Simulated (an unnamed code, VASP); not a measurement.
## Two plane-wave programs on Sn

File INCAR:

```
PREC = Accurate
ENCUT = 520
EDIFF = 1E-6
ISMEAR = 0
SIGMA = 0.15
LREAL = F
LASPH = T
NELM = 60
ALGO = Fast
ISIF = 2
LWAVE = F
LCHARG = F
GGA = PS
NBANDS = 13
```

File KPOINTS:

```
Automatic mesh
0
Gamma
  22 22 22
```

File POSCAR:

```
Sn
1.0
   -1.9379288474      1.9379288474      1.8723950216
    1.9379288474     -1.9379288474      1.8723950216
    1.9379288474      1.9379288474     -1.8723950216
Sn
1
Direct
    0.0000000000      0.0000000000      0.0000000000
```

Input for the unnamed code:

```yaml
crystal:
  lattice:
    - [-1.9379288474, 1.9379288474, 1.8723950216]
    - [1.9379288474, -1.9379288474, 1.8723950216]
    - [1.9379288474, 1.9379288474, -1.8723950216]
  atoms:
    - { symbol: Sn, position: [0.0, 0.0, 0.0] }
basis:
  ecutwfc: 420
kpoints:
  mp_grid: { grid: [22, 22, 22] }
hamiltonian:
  xc: pbesol
scf:
  occupations: { method: gaussian, width: 0.15 }
output:
  forces: true
  stress: true
  eigenvalues: true
```

Change from the starting cell: strain +0.0350 x Voigt [1, 1, 0, 0, 0, 0], atoms carried along.

Alike in both runs: task single point; functional PBEsol; k mesh 22 × 22 × 22; occupations gaussian, width 0.15 eV; no spin polarisation.

```csv
,VASP,unnamed code
version,VASP 6.6.1,unnamed code
potentials or method,"VASP PAW PBE potentials, release 64 (Sn_d)","scalar-relativistic, plane waves, PAW"
plane-wave cutoff (eV),520,420
valence electrons in the cell,14,14
```

|  | VASP | unnamed code | unnamed code less VASP |
| --- | --- | --- | --- |
| gap on the k mesh at the Fermi level (eV) | none | none | - |
| pressure (GPa) | -3.4 | -3.4 | -0.03 |
| traceless stress, the component that is largest in VASP (GPa) | -0.52 | -0.53 | -0.002 |

VASP's potentials were made for PBE, not for PBEsol. A gap of «none» marks a metal or a gap that the smearing closes. The functional is the same, so the differences come from potentials, cutoffs and numerics.

Run times:

- unnamed code: 13 s of wall time on 1 thread of an Arm Neoverse V1, started by `dft run input.yaml --threads 1 --pin off --max-ram 2560MiB --backend cpu --events-out ev --progress --plain --runs-dir out`.

Each time is that of a single run on a host shared with other jobs, which can slow it. A time includes anything else that the run computed. The unnamed code was a development build.
